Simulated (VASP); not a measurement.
# GaAs in VASP: single point with LDA

Aim: the single point of GaAs with LDA.

Everything below comes from runs of VASP 6.6.1. Logs are shortened: lines on timing, memory, paths and dates and some standing lists are left out, and cuts for length are marked.

### Step 1. The cell of the first run

The typed cell holds 6 atoms: a = 3.997 Å, b = 3.997 Å, c = 9.792 Å, α = 90.00°, β = 90.00°, γ = 120.00°.

### Step 2. Single point, LDA

INCAR reads:

```
SYSTEM = GaAs
PREC     = Accurate       ! precision mode
ENCUT    = 500            ! plane-wave cutoff, eV
EDIFF    = 1E-6           ! SCF threshold, eV
ISMEAR   = 0              ! smearing method
SIGMA    = 0.01           ! smearing width, eV
LREAL    = .FALSE.        ! projectors in reciprocal space
LASPH    = .TRUE.         ! aspherical terms in the spheres
NELM     = 120            ! most SCF steps
ALGO     = Normal         ! electronic algorithm
ISIF     = 2              ! what is computed and relaxed
LWAVE    = .FALSE.        ! write WAVECAR
LCHARG   = .FALSE.        ! write CHGCAR
NBANDS   = 36             ! bands
GGA_COMPAT= .FALSE.
```

KPOINTS reads:

```
regular mesh
0
G
  8 8 4
  0 0 0
```

POSCAR reads:

```
GaAs
1.0
    3.9974867661      0.0000000000      0.0000000000
   -1.9987433830      3.4619250907      0.0000000000
    0.0000000000      0.0000000000      9.7918028304
Ga As
3 3
Direct
    0.0000000000      0.0000000000     -0.0000102434
    0.3333333333      0.6666666667      0.3333230899
    0.6666666667      0.3333333333      0.6666564232
    0.0000000000      0.0000000000      0.2500102434
    0.3333333333      0.6666666667      0.5833435768
    0.6666666667      0.3333333333      0.9166769101
```

Potentials or basis: VASP PAW LDA potentials, release 64 (Ga_d, As).

Run with:

```bash
$ cat potpaw_LDA.64/Ga_d/POTCAR potpaw_LDA.64/As/POTCAR > POTCAR
$ mpirun -np 1 vasp_std > vasp.out
```

OUTCAR:

```text
SYSTEM = GaAs
   PREC = Accurate
   ENCUT = 500
   EDIFF = 1E-6
   ISMEAR = 0
   LREAL = .FALSE.
   LASPH = .TRUE.
   NELM = 120
   ISIF = 2

 ion  position               nearest neighbor table
   1  0.000  0.000  1.000-   6 2.45   6 2.45   6 2.45   4 2.45
   2  0.333  0.667  0.333-   4 2.45   4 2.45   4 2.45   5 2.45
   3  0.667  0.333  0.667-   5 2.45   5 2.45   5 2.45   6 2.45
   4  0.000  0.000  0.250-   2 2.45   2 2.45   2 2.45   1 2.45
   5  0.333  0.667  0.583-   3 2.45   3 2.45   3 2.45   2 2.45
   6  0.667  0.333  0.917-   1 2.45   1 2.45   1 2.45   3 2.45

  LATTYP: Found a hexagonal cell.
 ALAT       =     3.9974867661
 C/A-ratio  =     2.4494897428

  Lattice vectors:

 A1 = (   3.9974867661,   0.0000000000,   0.0000000000)
 A2 = (  -1.9987433830,   3.4619250907,   0.0000000000)
 A3 = (   0.0000000000,   0.0000000000,   9.7918028304)

Analysis of symmetry for initial positions (statically):
=====================================================================
 Subroutine PRICEL returns following result:

  LATTYP: Found a face centered cubic cell.
 ALAT       =     5.6532999994

  Lattice vectors:

 A1 = (   1.9987433828,  -1.1539750301,   3.2639342765)
 A2 = (  -0.0000000002,   2.3079500606,   3.2639342765)
 A3 = (  -1.9987433827,  -1.1539750305,   3.2639342775)

   3 primitive cells build up your supercell.

 Routine SETGRP: Setting up the symmetry group for a
 hexagonal supercell.

 Subroutine GETGRP returns: Found  6 space group operations
 (whereof  6 operations were pure point group operations)
 out of a pool of 24 trial point group operations.

The static configuration has the point symmetry C_3v.

Analysis of symmetry for dynamics (positions and initial velocities):
=====================================================================
 Subroutine PRICEL returns following result:

  LATTYP: Found a face centered cubic cell.
 ALAT       =     5.6532999994

  Lattice vectors:

 A1 = (   1.9987433828,  -1.1539750301,   3.2639342765)
 A2 = (  -0.0000000002,   2.3079500606,   3.2639342765)
 A3 = (  -1.9987433827,  -1.1539750305,   3.2639342775)

   3 primitive cells build up your supercell.

 Routine SETGRP: Setting up the symmetry group for a
 hexagonal supercell.

 Subroutine GETGRP returns: Found  6 space group operations
 (whereof  6 operations were pure point group operations)
 out of a pool of 24 trial point group operations.

The dynamic configuration has the point symmetry C_3v.

 Subroutine INISYM returns: Found  6 space group operations
 (whereof  6 operations are pure point group operations),
 and found     3 'primitive' translations

----------------------------------------------------------------------------------------

                                     Primitive cell

  volume of cell :      45.1696

  direct lattice vectors                    reciprocal lattice vectors
     1.998743383 -1.153975030  3.263934276     0.250157176 -0.144428313  0.102126239
    -0.000000000  2.307950061  3.263934276     0.000000000  0.288856626  0.102126239
    -1.998743383 -1.153975030  3.263934277    -0.250157176 -0.144428313  0.102126239

  length of vectors
     3.997486766  3.997486766  3.997486766     0.306378718  0.306378718  0.306378718

  position of ions in fractional coordinates (direct lattice)
     0.999989757  0.999989757  0.999989757
     0.250010243  0.250010243  0.250010243

  ion indices of the primitive-cell ions
   primitive index   ion index
                 1           1
                 2           4

----------------------------------------------------------------------------------------

 KPOINTS: regular mesh

Automatic generation of k-mesh.
 Grid dimensions read from file:
 generate k-points for:    8    8    4

 Generating k-lattice:

  Cartesian coordinates                     Fractional coordinates (reciprocal lattice)
     0.031269647  0.018053539  0.000000000     0.125000000  0.000000000  0.000000000
     0.000000000  0.036107078  0.000000000     0.000000000  0.125000000  0.000000000
     0.000000000  0.000000000  0.025531560     0.000000000  0.000000000  0.250000000

  Length of vectors
     0.036107078  0.036107078  0.025531560

  Shift w.r.t. Gamma in fractional coordinates (k-lattice)
     0.000000000  0.000000000  0.000000000

 Subroutine IBZKPT returns following result:
 ===========================================

 Found     35 irreducible k-points:

 Following reciprocal coordinates:
            Coordinates               Weight
  0.000000  0.000000  0.000000      1.000000
  0.125000  0.000000  0.000000      6.000000
  0.250000  0.000000  0.000000      6.000000
  0.375000  0.000000  0.000000      6.000000
  0.500000  0.000000  0.000000      3.000000
  0.125000  0.125000  0.000000      6.000000
[... 16 lines left out ...]
 -0.125000  0.500000  0.250000     12.000000
  0.250000  0.250000  0.250000     12.000000
 [... further k-points ...]
   k-points           NKPTS =     35   k-points in BZ     NKDIM =     35   number of bands    NBANDS=     36
   number of dos      NEDOS =    301   number of ions     NIONS =      6
   total plane-waves  NPLWV =  64800
   dimension x,y,z NGX =    30 NGY =   30 NGZ =   72
   dimension x,y,z NGXF=    60 NGYF=   60 NGZF=  144
   ions per type =               3   3
   NGX,Y,Z   is equivalent  to a cutoff of  12.48, 12.48, 12.22 a.u.
   NGXF,Y,Z  is equivalent  to a cutoff of  24.95, 24.95, 24.45 a.u.
 SYSTEM =  GaAs
   PREC   = accura    normal or accurate (medium, high low for compatibility)
   ISTART =      0    job   : 0-new  1-cont  2-samecut
   ICHARG =      2    charge: 1-file 2-atom 10-const
   ISPIN  =      1    spin polarized calculation?
   LNONCOLLINEAR =      F non collinear calculations
   LSORBIT =      F    spin-orbit coupling
   LASPH  =      T    aspherical Exc in radial PAW
   ENCUT  =  500.0 eV  36.75 Ry    6.06 a.u.   7.29  7.29 17.85*2*pi/ulx,y,z
   NELM   =    120;   NELMIN=  2; NELMDL= -5     # of ELM steps
   EDIFF  = 0.1E-05   stopping-criterion for ELM
   LREAL  =      F    real-space projection
   EDIFFG = 0.1E-04   stopping-criterion for IOM
   NSW    =      0    number of steps for IOM
   IBRION =     -1    ionic relax: 0-MD 1-quasi-New 2-CG
   NFREE  =      0    steps in history (QN), initial steepest desc. (CG)
   ISIF   =      2    stress and relaxation
   ISYM   =      2    0-nonsym 1-usesym 2-fastsym
   POTIM  = 0.5000    time-step for ionic-motion
   TEBEG  =    0.0;   TEEND  =   0.0 temperature during run
   PSTRESS=    0.0 pullay stress
   NELECT =      54.0000    total number of electrons
   NUPDOWN=      -1.0000    fix difference up-down
   EMIN   =  10.00;   EMAX   =-10.00  energy-range for DOS
   EFERMI =   0.00;   METHOD = LEGACY
   ISMEAR =     0;   SIGMA  =   0.01  broadening in eV -4-tet -1-fermi 0-gaus
   EFERMI_NEDOS =   21; number of points for ismear=-14 and -15
   IALGO  =     38    algorithm
   IMIX   =      4    mixing-type and parameters
     AMIX     =   0.40;   BMIX     =  1.00
     AMIX_MAG =   1.60;   BMIX_MAG =  1.00
  volume/ion in A,a.u.               =      22.58       152.41
  Fermi-wavevector in a.u.,A,eV,Ry     =   1.204713  2.276578 19.746593  1.451334
  Thomas-Fermi vector in A             =   2.340430
   LORBIT       =      0    0 simple, 1 ext, 2 COOP (PROOUT), +10 PAW based schemes
   GGA     = CA    functional components
   LHFCALC =     F    Hartree Fock is set to
   AEXX    =    0.0000 exact exchange contribution
   IVDW    =     0    specifies the selected vdW correction
   LEPSILON=     F    determine dielectric tensor
   LRPA    =     F    only Hartree local field effects (RPA)
 non-spin polarized calculation
 Gauss-broadening in eV      SIGMA  =   0.01
  energy-cutoff  :      500.00
  volume of cell :      135.51
 maximum number of plane-waves:      3492
 NGX is ok and might be reduce to    30
   NGX = 15   NGY = 15   NGZ = 35

 number of electron      54.0000004 magnetization

 Free energy of the ion-electron system (eV)
  ---------------------------------------------------
  ext. energy  EPLUGINS =         0.00000000
  ---------------------------------------------------
  free energy    TOTEN  =       -28.90387328 eV

  energy without entropy =      -28.90387328  energy(sigma->0) =      -28.90387328

 E-fermi :   3.8557     XC(G=0):  -9.9132

 val. band max:        3.8030735859   @ k =   0.0000   0.0000   0.0000
 cond. band min:       4.1364533764   @ k =   0.0000   0.0000   0.0000
 fundamental gap:      0.3333797904
 Fermi energy:         3.8556560021

 k-point     1 :       0.0000    0.0000    0.0000
  band No.  band energies     occupation
      1     -11.1856      2.00000
      2     -11.1856      2.00000
      3     -11.1260      2.00000
      4     -11.1256      2.00000
      5     -11.1256      2.00000
      6     -11.1100      2.00000
[... 28 lines left out ...]
     35       8.4434      0.00000
     36       8.4434      0.00000

 k-point     2 :       0.1250    0.0000    0.0000
  band No.  band energies     occupation
      1     -11.1920      2.00000
      2     -11.1900      2.00000
      3     -11.1378      2.00000
      4     -11.1228      2.00000
      5     -11.1218      2.00000
      6     -11.1075      2.00000
[... 28 lines left out ...]
     35       8.4579      0.00000
     36       8.6198      0.00000

 k-point     3 :       0.2500    0.0000    0.0000
  band No.  band energies     occupation
      1     -11.2095      2.00000
      2     -11.1995      2.00000
      3     -11.1652      2.00000
      4     -11.1151      2.00000
      5     -11.1130      2.00000
      6     -11.1031      2.00000
[... 28 lines left out ...]
     35       9.3192      0.00000
     36       9.4037      0.00000

 k-point     4 :       0.3750    0.0000    0.0000
  band No.  band energies     occupation
      1     -11.2270      2.00000
      2     -11.2078      2.00000
      3     -11.1917      2.00000
      4     -11.1075      2.00000
      5     -11.1042      2.00000
      6     -11.1016      2.00000
[... 28 lines left out ...]
     35       9.6536      0.00000
     36       9.8982      0.00000

 k-point     5 :       0.5000    0.0000    0.0000
  band No.  band energies     occupation
      1     -11.2340      2.00000
      2     -11.2068      2.00000
      3     -11.2068      2.00000
      4     -11.1029      2.00000
      5     -11.1029      2.00000
      6     -11.0986      2.00000
[... 655 lines left out ...]
 k-point    22 :       0.3750    0.1250    0.2500
  band No.  band energies     occupation
      1     -11.2279      2.00000
      2     -11.2082      2.00000
      3     -11.2063      2.00000
      4     -11.1037      2.00000
      5     -11.1001      2.00000
      6     -11.0996      2.00000
[... 28 lines left out ...]
     35       9.2950      0.00000
     36      11.2524      0.00000

 k-point    23 :      -0.1250    0.5000    0.2500
  band No.  band energies     occupation
      1     -11.2251      2.00000
      2     -11.2164      2.00000
      3     -11.2009      2.00000
      4     -11.1050      2.00000
      5     -11.1040      2.00000
      6     -11.0976      2.00000
[... 28 lines left out ...]
     35       9.5773      0.00000
     36      11.4260      0.00000

 k-point    24 :       0.2500    0.2500    0.2500
  band No.  band energies     occupation
      1     -11.2204      2.00000
      2     -11.2141      2.00000
      3     -11.2019      2.00000
      4     -11.1032      2.00000
      5     -11.0983      2.00000
      6     -11.0962      2.00000
[... 28 lines left out ...]
     35       9.4230      0.00000
     36       9.9227      0.00000

 [... further k-points ...]

------------------------ aborting loop because EDIFF is reached ----------------------------------------

  FORCE on cell =-STRESS in cart. coord.  units (eV):
  Direction    XX          YY          ZZ          XY          YZ          ZX
  --------------------------------------------------------------------------------------
  -------------------------------------------------------------------------------------
  Total       -1.3371340     -1.3371340     -1.3762841     -0.0000000     -0.0000000     -0.0000000
  in kB      -15.8095005    -15.8095005    -16.2723884     -0.0000000     -0.0000000     -0.0000000
  external PRESSURE =     -15.9637964 kB  Pullay stress =       0.0000000 kB

 VOLUME and BASIS-vectors are now :
 -----------------------------------------------------------------------------
  energy-cutoff  :      500.00
  volume of cell :      135.51
      direct lattice vectors                 reciprocal lattice vectors
     3.997486766  0.000000000  0.000000000     0.250157176  0.144428313  0.000000000
    -1.998743383  3.461925091  0.000000000     0.000000000  0.288856626  0.000000000
     0.000000000  0.000000000  9.791802830     0.000000000  0.000000000  0.102126239

 POSITION                                       TOTAL-FORCE (eV/Angst)
 -----------------------------------------------------------------------------------
      0.00000      0.00000      9.79170         0.000000     -0.000000     -0.000398
     -0.00000      2.30795      3.26383         0.000000      0.000000     -0.000398
      1.99874      1.15398      6.52777        -0.000000     -0.000000     -0.000398
      0.00000      0.00000      2.44805         0.000000      0.000000      0.000398
     -0.00000      2.30795      5.71199        -0.000000      0.000000      0.000398
      1.99874      1.15398      8.97592        -0.000000     -0.000000      0.000398
 -----------------------------------------------------------------------------------
    total drift:                               -0.000000     -0.000000     -0.000015

  FREE ENERGIE OF THE ION-ELECTRON SYSTEM (eV)
  ---------------------------------------------------
  free  energy   TOTEN  =       -28.9038732794 eV

  energy  without entropy=      -28.9038732794  energy(sigma->0) =      -28.90387328
```

Run time: 3.6 min. Hardware: 1 thread of Intel Xeon (Emerald Rapids), shared host; peak memory 0.27 GiB.

Results:

| Item | Value |
| --- | --- |
| Free energy | -28.9039 eV |
| Pressure | -1.6 GPa |
| Band gap on the k mesh | 0.33 eV |

Caveat: semilocal functionals underestimate gaps, and a narrow one can read as zero.
